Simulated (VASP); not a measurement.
Write the native input for VASP 6.6.1 that does the following.

| Quantity | Value |
| --- | --- |
| Task | single point |
| Functional | PBE |
| Potentials or basis | VASP PAW PBE potentials, release 64 (Nb_sv, C) |
| Cutoff | 520 eV |
| k mesh | 13 × 13 × 13 |
| Occupations | methfessel-paxton, width 0.1 eV |
| Spin | no spin polarisation |
| Dipole correction | no |
| k mesh for the DOS | 20 × 20 × 20 |
| Occupations for the DOS | tetrahedron |
| Further INCAR settings | ALGO = Normal; EDIFF = 1e-06 |

The system is NbC.

```
Nb C
1.0
     0.00000    2.23455    2.23455
     2.23455    0.00000    2.23455
     2.23455    2.23455    0.00000
Nb C
1 1
Direct
  0.00000 0.00000 0.00000
  0.50000 0.50000 0.50000
```

The input as run:

POSCAR

```
NbC
1.0
    0.0000000000      2.2345500000      2.2345500000
    2.2345500000      0.0000000000      2.2345500000
    2.2345500000      2.2345500000      0.0000000000
Nb C
1 1
Direct
    0.0000000000      0.0000000000      0.0000000000
    0.5000000000      0.5000000000      0.5000000000
```

INCAR.step1

```
SYSTEM = NbC
PREC = Accurate
ENCUT = 520
EDIFF = 1E-6
ISMEAR = 1
SIGMA = 0.1
LREAL = .False.
LASPH = .True.
NELM = 120
ALGO = Normal
ISIF = 2
LWAVE = .False.
LCHARG = .True.
LMAXMIX = 4
GGA = PE
NBANDS = 16
GGA_COMPAT = .False.
NEDOS = 2001
LORBIT = 11
```

KPOINTS.step1

```
Automatic mesh
0
Gamma
  13 13 13
  0 0 0
```

INCAR.step2

```
SYSTEM = NbC
PREC = Accurate
ENCUT = 520
EDIFF = 1E-6
ISMEAR = -5
SIGMA = 0.1
LREAL = .False.
LASPH = .True.
NELM = 120
ALGO = Normal
ISIF = 2
LWAVE = .False.
LCHARG = .False.
LMAXMIX = 4
GGA = PE
LORBIT = 11
NEDOS = 2001
ICHARG = 11
GGA_COMPAT = .False.
```

KPOINTS.step2

```
Automatic mesh
0
Gamma
  20 20 20
  0 0 0
```

Potentials or basis: VASP PAW PBE potentials, release 64 (Nb_sv, C).

The run is started by

```bash
$ cat potpaw_PBE.64/Nb_sv/POTCAR potpaw_PBE.64/C/POTCAR > POTCAR
$ cp INCAR.step1 INCAR
$ cp KPOINTS.step1 KPOINTS
$ mpirun -np 1 vasp_std > vasp.out
$ cp INCAR.step2 INCAR
$ cp KPOINTS.step2 KPOINTS
$ mpirun -np 1 vasp_std > vasp.out
```

Results of the run:

```
Valence electrons inside the program's atomic spheres : Nb 10.64; C 2.42
```

Caveat: an odd number of electrons without spin polarisation forces a metal; a magnetic or distorted state may lie lower.

Run time: 39 s on 1 thread of Intel(R) Xeon(R) Platinum 8259CL CPU @ 2.50GHz (Skylake/Cascade Lake), on a shared host, peak memory 0.2 GiB.
